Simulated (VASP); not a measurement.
# Ge in VASP: notebook

Runs on Ge. Level: PBE. Tasks: single point.

Program: VASP 6.6.1. These are calculated values, not measurements. Logs are shortened: lines on timing, memory, paths and dates and some standing lists are left out, and cuts for length are marked.

### Step 1. The cell of the first run

The cell holds a slab with vacuum, 2 atoms: a = 3.986 Å, b = 3.986 Å, c = 28.000 Å, α = 90.00°, β = 90.00°, γ = 120.00°.

### Step 2. Single point, PBE

The input, INCAR:

```
PREC = Accurate
ENCUT = 520
EDIFF = 1E-7
ISMEAR = 0
SIGMA = 0.1
LREAL = False
LASPH = True
NELM = 80
ALGO = Normal
ISIF = 2
LWAVE = False
LCHARG = False
LDIPOL = True
IDIPOL = 3
DIPOL = 0.5 0.5 0.500
GGA = PE
NBANDS = 21
```

The input, KPOINTS:

```
regular mesh
0
Gamma
  12 12 1
```

The input, POSCAR:

```
Ge
1.0
    3.9860000000      0.0000000000      0.0000000000
   -1.9930000000      3.4519772595      0.0000000000
    0.0000000000      0.0000000000     28.0000000000
Ge
2
Direct
    0.3333333333      0.6666666667      0.5000000000
    0.6666666667      0.3333333333      0.5000000000
```

Potentials or basis: VASP PAW PBE potentials, release 64 (Ge_d).

Launch:

```sh
$ cat potpaw_PBE.64/Ge_d/POTCAR > POTCAR
$ mpirun -np 1 vasp_std > vasp.out
```

OUTCAR:

```text
PREC = Accurate
   ENCUT = 520
   EDIFF = 1E-7
   ISMEAR = 0
   LREAL = False
   LASPH = True
   NELM = 80
   ISIF = 2
   GGA = PE

 ion  position               nearest neighbor table
   1  0.333  0.667  0.500-   2 2.30   2 2.30   2 2.30
   2  0.667  0.333  0.500-   1 2.30   1 2.30   1 2.30

  LATTYP: Found a hexagonal cell.
 ALAT       =     3.9860000000
 C/A-ratio  =     7.0245860512

  Lattice vectors:

 A1 = (   3.9860000000,   0.0000000000,   0.0000000000)
 A2 = (  -1.9930000000,   3.4519772595,   0.0000000000)
 A3 = (   0.0000000000,   0.0000000000,  28.0000000000)

Analysis of symmetry for initial positions (statically):
=====================================================================
 Subroutine PRICEL returns:
 Original cell was already a primitive cell.

 Routine SETGRP: Setting up the symmetry group for a
 hexagonal supercell.

 Subroutine GETGRP returns: Found 24 space group operations
 (whereof 24 operations were pure point group operations)
 out of a pool of 24 trial point group operations.

The static configuration has the point symmetry D_6h.

Analysis of symmetry for dynamics (positions and initial velocities):
=====================================================================
 Subroutine PRICEL returns:
 Original cell was already a primitive cell.

 Routine SETGRP: Setting up the symmetry group for a
 hexagonal supercell.

 Subroutine GETGRP returns: Found 24 space group operations
 (whereof 24 operations were pure point group operations)
 out of a pool of 24 trial point group operations.

The dynamic configuration has the point symmetry D_6h.

 Subroutine INISYM returns: Found 24 space group operations
 (whereof 24 operations are pure point group operations),
 and found     1 'primitive' translations

----------------------------------------------------------------------------------------

                                     Primitive cell

  volume of cell :     385.2683

  direct lattice vectors                    reciprocal lattice vectors
     3.986000000  0.000000000  0.000000000     0.250878073  0.144844523  0.000000000
    -1.993000000  3.451977260  0.000000000     0.000000000  0.289689046  0.000000000
     0.000000000  0.000000000 28.000000000     0.000000000  0.000000000  0.035714286

  length of vectors
     3.986000000  3.986000000 28.000000000     0.289689046  0.289689046  0.035714286

  position of ions in fractional coordinates (direct lattice)
     0.333333333  0.666666667  0.500000000
     0.666666667  0.333333333  0.500000000

  ion indices of the primitive-cell ions
   primitive index   ion index
                 1           1
                 2           2

----------------------------------------------------------------------------------------

 KPOINTS: regular mesh

Automatic generation of k-mesh.
 Grid dimensions read from file:
 generate k-points for:   12   12    1

 Generating k-lattice:

  Cartesian coordinates                     Fractional coordinates (reciprocal lattice)
     0.020906506  0.012070377  0.000000000     0.083333333  0.000000000  0.000000000
     0.000000000  0.024140754  0.000000000     0.000000000  0.083333333  0.000000000
     0.000000000  0.000000000  0.035714286     0.000000000  0.000000000  1.000000000

  Length of vectors
     0.024140754  0.024140754  0.035714286

  Shift w.r.t. Gamma in fractional coordinates (k-lattice)
     0.000000000  0.000000000  0.000000000

 Subroutine IBZKPT returns following result:
 ===========================================

 Found     19 irreducible k-points:

 Following reciprocal coordinates:
            Coordinates               Weight
  0.000000  0.000000  0.000000      1.000000
  0.083333  0.000000  0.000000      6.000000
  0.166667  0.000000  0.000000      6.000000
  0.250000  0.000000  0.000000      6.000000
  0.333333  0.000000  0.000000      6.000000
  0.416667  0.000000  0.000000      6.000000
[... 11 lines left out ...]
  0.333333  0.250000  0.000000     12.000000
  0.333333  0.333333  0.000000      2.000000
   k-points           NKPTS =     19   k-points in BZ     NKDIM =     19   number of bands    NBANDS=     21
   number of dos      NEDOS =    301   number of ions     NIONS =      2
   total plane-waves  NPLWV = 189000
   dimension x,y,z NGX =    30 NGY =   30 NGZ =  210
   dimension x,y,z NGXF=    60 NGYF=   60 NGZF=  420
   ions per type =               2
   NGX,Y,Z   is equivalent  to a cutoff of  12.51, 12.51, 12.47 a.u.
   NGXF,Y,Z  is equivalent  to a cutoff of  25.02, 25.02, 24.94 a.u.
 SYSTEM =  unknown system
   PREC   = accura    normal or accurate (medium, high low for compatibility)
   ISTART =      0    job   : 0-new  1-cont  2-samecut
   ICHARG =      2    charge: 1-file 2-atom 10-const
   ISPIN  =      1    spin polarized calculation?
   LNONCOLLINEAR =      F non collinear calculations
   LSORBIT =      F    spin-orbit coupling
   LASPH  =      T    aspherical Exc in radial PAW
   ENCUT  =  520.0 eV  38.22 Ry    6.18 a.u.   7.41  7.41 52.06*2*pi/ulx,y,z
   NELM   =     80;   NELMIN=  2; NELMDL= -5     # of ELM steps
   EDIFF  = 0.1E-06   stopping-criterion for ELM
   LREAL  =      F    real-space projection
   EDIFFG = 0.1E-05   stopping-criterion for IOM
   NSW    =      0    number of steps for IOM
   IBRION =     -1    ionic relax: 0-MD 1-quasi-New 2-CG
   NFREE  =      0    steps in history (QN), initial steepest desc. (CG)
   ISIF   =      2    stress and relaxation
   ISYM   =      2    0-nonsym 1-usesym 2-fastsym
   POTIM  = 0.5000    time-step for ionic-motion
   TEBEG  =    0.0;   TEEND  =   0.0 temperature during run
   PSTRESS=    0.0 pullay stress
   NELECT =      28.0000    total number of electrons
   NUPDOWN=      -1.0000    fix difference up-down
   EMIN   =  10.00;   EMAX   =-10.00  energy-range for DOS
   EFERMI =   0.00;   METHOD = LEGACY
   ISMEAR =     0;   SIGMA  =   0.10  broadening in eV -4-tet -1-fermi 0-gaus
   EFERMI_NEDOS =   21; number of points for ismear=-14 and -15
   IALGO  =     38    algorithm
   IMIX   =      4    mixing-type and parameters
     AMIX     =   0.40;   BMIX     =  1.00
     AMIX_MAG =   1.60;   BMIX_MAG =  1.00
  volume/ion in A,a.u.               =     192.63      1299.96
  Fermi-wavevector in a.u.,A,eV,Ry     =   0.683187  1.291037  6.350449  0.466745
  Thomas-Fermi vector in A             =   1.762478
   LORBIT       =      0    0 simple, 1 ext, 2 COOP (PROOUT), +10 PAW based schemes
   GGA     = PE    functional components
   LHFCALC =     F    Hartree Fock is set to
   AEXX    =    0.0000 exact exchange contribution
   IVDW    =     0    specifies the selected vdW correction
   LEPSILON=     F    determine dielectric tensor
   LRPA    =     F    only Hartree local field effects (RPA)
 non-spin polarized calculation
 Gauss-broadening in eV      SIGMA  =   0.10
  energy-cutoff  :      520.00
  volume of cell :      385.27
 maximum number of plane-waves:     10467
 NGX is ok and might be reduce to    30

 dipolmoment           0.000000      0.000000      0.000000 electrons x Angstroem

 number of electron      28.0000000 magnetization

 dipolmoment           0.000000      0.000000     -0.000000 electrons x Angstroem

 Free energy of the ion-electron system (eV)
  ---------------------------------------------------
  ext. energy  EPLUGINS =         0.00000000
  ---------------------------------------------------
  free energy    TOTEN  =        -7.76897424 eV

  energy without entropy =       -7.76772588  energy(sigma->0) =       -7.76835006

 E-fermi :  -3.2729     XC(G=0):  -1.6239

 val. band max:       -3.8162363494   @ k =   0.3333   0.2500   0.0000
 cond. band min:      -3.2252513947   @ k =   0.3333   0.3333   0.0000
 fundamental gap:      0.5909849547
 Fermi energy:        -3.2729449605

 k-point     1 :       0.0000    0.0000    0.0000
  band No.  band energies     occupation
      1     -28.5506      2.00000
      2     -28.5063      2.00000
      3     -28.5063      2.00000
      4     -28.4512      2.00000
      5     -28.4512      2.00000
      6     -28.3120      2.00000
[... 13 lines left out ...]
     20       1.1649      0.00000
     21       1.5943      0.00000

 k-point     2 :       0.0833    0.0000    0.0000
  band No.  band energies     occupation
      1     -28.5528      2.00000
      2     -28.5214      2.00000
      3     -28.5173      2.00000
      4     -28.4526      2.00000
      5     -28.4490      2.00000
      6     -28.2988      2.00000
[... 13 lines left out ...]
     20       1.2527      0.00000
     21       1.6809      0.00000

 k-point     3 :       0.1667    0.0000    0.0000
  band No.  band energies     occupation
      1     -28.5692      2.00000
      2     -28.5541      2.00000
      3     -28.5295      2.00000
      4     -28.4563      2.00000
      5     -28.4428      2.00000
      6     -28.2738      2.00000
[... 13 lines left out ...]
     20       1.3016      0.00000
     21       1.5158      0.00000

 k-point     4 :       0.2500    0.0000    0.0000
  band No.  band energies     occupation
      1     -28.5998      2.00000
      2     -28.5885      2.00000
      3     -28.5287      2.00000
      4     -28.4611      2.00000
      5     -28.4335      2.00000
      6     -28.2796      2.00000
[... 13 lines left out ...]
     20       1.9546      0.00000
     21       2.3722      0.00000

 k-point     5 :       0.3333    0.0000    0.0000
  band No.  band energies     occupation
      1     -28.6279      2.00000
      2     -28.6166      2.00000
      3     -28.5246      2.00000
      4     -28.4658      2.00000
      5     -28.4226      2.00000
      6     -28.2922      2.00000
[... 13 lines left out ...]
     20       2.9699      0.00000
     21       3.1434      0.00000
[... 262 lines left out ...]
     20       4.2155      0.00000
     21       4.4856      0.00000

 k-point    17 :       0.2500    0.2500    0.0000
  band No.  band energies     occupation
      1     -28.6935      2.00000
      2     -28.5751      2.00000
      3     -28.5392      2.00000
      4     -28.4761      2.00000
      5     -28.3948      2.00000
      6     -28.3205      2.00000
[... 13 lines left out ...]
     20       3.3648      0.00000
     21       3.5285      0.00000

 k-point    18 :       0.3333    0.2500    0.0000
  band No.  band energies     occupation
      1     -28.7075      2.00000
      2     -28.5718      2.00000
      3     -28.5417      2.00000
      4     -28.4791      2.00000
      5     -28.3792      2.00000
      6     -28.3364      2.00000
[... 13 lines left out ...]
     20       4.1081      0.00000
     21       4.1675      0.00000

 k-point    19 :       0.3333    0.3333    0.0000
  band No.  band energies     occupation
      1     -28.7143      2.00000
      2     -28.5553      2.00000
      3     -28.5553      2.00000
      4     -28.4807      2.00000
      5     -28.3578      2.00000
      6     -28.3578      2.00000
[... 13 lines left out ...]
     20       3.8575      0.00000
     21       3.8575      0.00000

------------------------ aborting loop because EDIFF is reached ----------------------------------------

 vacuum level on the upper side and lower side of the slab       (xc-potential included)        -0.006        -0.006

  FORCE on cell =-STRESS in cart. coord.  units (eV):
  Direction    XX          YY          ZZ          XY          YZ          ZX
  --------------------------------------------------------------------------------------
  -------------------------------------------------------------------------------------
  Total        2.1585421      2.1585421     -0.0153300      0.0000000      0.0000000      0.0000000
  in kB        8.9765170      8.9765170     -0.0637512      0.0000000      0.0000000      0.0000000
  external PRESSURE =       5.9630943 kB  Pullay stress =       0.0000000 kB

 VOLUME and BASIS-vectors are now :
 -----------------------------------------------------------------------------
  energy-cutoff  :      520.00
  volume of cell :      385.27
      direct lattice vectors                 reciprocal lattice vectors
     3.986000000  0.000000000  0.000000000     0.250878073  0.144844523  0.000000000
    -1.993000000  3.451977260  0.000000000     0.000000000  0.289689046  0.000000000
     0.000000000  0.000000000 28.000000000     0.000000000  0.000000000  0.035714286

 POSITION                                       TOTAL-FORCE (eV/Angst)
 -----------------------------------------------------------------------------------
     -0.00000      2.30132     14.00000        -0.000000      0.000000      0.000000
      1.99300      1.15066     14.00000         0.000000      0.000000     -0.000000
 -----------------------------------------------------------------------------------
    total drift:                                0.000000      0.000000     -0.000000

  FREE ENERGIE OF THE ION-ELECTRON SYSTEM (eV)
  ---------------------------------------------------
  free  energy   TOTEN  =        -7.7689742369 eV

  energy  without entropy=       -7.7677258836  energy(sigma->0) =       -7.76835006

 vacuum level on the upper side and lower side of the slab         1.117         1.117
```

Wall time 5.2 min (1 thread of Intel Xeon Platinum 8375C at 2.90GHz (Ice Lake), shared host); peak memory 0.5 GiB.

Results:

```yaml
Free_energy: -7.7690 eV
Band_gap_on_the_k_mesh: zero (bands 14 and 15 overlap by 0.70 eV)
```

### Step 3. Single point, PBE

This run uses another cell than the first one.

The input, INCAR:

```
PREC = Accurate
ENCUT = 520
EDIFF = 1E-6
ISMEAR = 0
SIGMA = 0.1
LREAL = F
LASPH = T
NELM = 100
ALGO = Normal
ISIF = 2
LWAVE = F
LCHARG = F
LDIPOL = T
IDIPOL = 3
DIPOL = 0.5 0.5 0.500
GGA = PE
NBANDS = 21
```

The input, KPOINTS:

```
Automatic mesh
0
Gamma
  12 12 1
```

The input, POSCAR:

```
Ge
1.0
    4.0510000000      0.0000000000      0.0000000000
   -2.0255000000      3.5082689107      0.0000000000
    0.0000000000      0.0000000000     28.0000000000
Ge
2
Direct
    0.3333333333      0.6666666667      0.5000000000
    0.6666666667      0.3333333333      0.5000000000
```

Potentials or basis: VASP PAW PBE potentials, release 64 (Ge_d).

Launch:

```sh
$ cat potpaw_PBE.64/Ge_d/POTCAR > POTCAR
$ mpirun -np 1 vasp_std > vasp.out
```

It took 2.9 min on 1 thread of Intel Xeon Platinum 8375C at 2.90GHz (Ice Lake), shared host; peak memory 0.5 GiB.

The run converged. Its results:

```
Free energy            : -7.8166 eV
Band gap on the k mesh : zero (bands 14 and 15 overlap by 1.15 eV)
```

Levels at points of the mesh, in eV from the Fermi level:
| k point | band 11 | band 12 | band 13 | band 14 | band 15 | band 16 | band 17 | band 18 |
| --- | --- | --- | --- | --- | --- | --- | --- | --- |
| (0.00, 0.00, 0.00) | -12.14 | -2.94 | -1.59 | -1.59 | -1.02 | 3.19 | 3.24 | 3.24 |
| (0.50, 0.00, 0.00) | -10.11 | -8.26 | -3.12 | -0.88 | 0.46 | 0.94 | 5.98 | 6.33 |

### Step 4. Single point, PBE

This run uses another cell than the first one.

The input, INCAR:

```
SYSTEM = Ge
PREC = Accurate
ENCUT = 410
EDIFF = 1E-6
ISMEAR = 0
SIGMA = 0.1
LREAL = .False.
LASPH = .True.
NELM = 120
ALGO = Normal
ISIF = 2
LWAVE = .False.
LCHARG = .False.
LDIPOL = .True.
IDIPOL = 3
DIPOL = 0.5 0.5 0.500
GGA = PE
ISYM = 0
NBANDS = 21
GGA_COMPAT = .False.
NELMDL = -8
```

The input, KPOINTS:

```
Automatic mesh
0
Gamma
  12 12 1
  0.5 0.5 0
```

The input, POSCAR:

```
Ge
1.0
    3.9210000000      0.0000000000      0.0000000000
   -1.9605000000      3.3956856082      0.0000000000
    0.0000000000      0.0000000000     28.0000000000
Ge
2
Direct
    0.3333333333      0.6666666667      0.5000000000
    0.6666666667      0.3333333333      0.5000000000
```

Launch:

```sh
$ cat potpaw_PBE.64/Ge_d/POTCAR > POTCAR
$ mpirun -np 1 vasp_std > vasp.out
```

Wall time 45 min (1 thread of Oxide Virtual Turin-like, shared host); peak memory 1 GiB.

Results (log left out):

```
Free energy            : -7.6716 eV
Band gap on the k mesh : 0.43 eV (least direct gap 0.62 eV)
```

Levels at points of the mesh, in eV from the valence-band top:
| k point | band 10 | band 11 | band 12 | band 13 | band 14 | band 15 | band 16 | band 17 | band 18 | band 19 |
| --- | --- | --- | --- | --- | --- | --- | --- | --- | --- | --- |
| (0.04, 0.04, 0.00) | -24.65 | -12.34 | -2.98 | -2.17 | -1.44 | 0.86 | 3.36 | 3.65 | 3.97 | 4.44 |

### Step 5. The runs side by side

```csv
cell,k mesh,cutoff (eV),gap on the mesh (eV)
"a = 3.986, b = 3.986, c = 28.000 Å, angles 90.0, 90.0, 120.0°, 2 atoms",12 × 12 × 1,520,none
"a = 4.051, b = 4.051, c = 28.000 Å, angles 90.0, 90.0, 120.0°, 2 atoms",12 × 12 × 1,520,none
"a = 3.921, b = 3.921, c = 28.000 Å, angles 90.0, 90.0, 120.0°, 2 atoms","12 × 12 × 1, shifted",410,0.43
```

Alike in all rows: task single point; level PBE; potentials or basis VASP PAW PBE potentials, release 64 (Ge_d); no spin polarisation; smearing gaussian 0.1 eV.

Total energies depend on the potentials used, so only differences within one code and one set of settings carry meaning.

The gap in the log of VASP goes by the Fermi energy; the results here count the filled bands.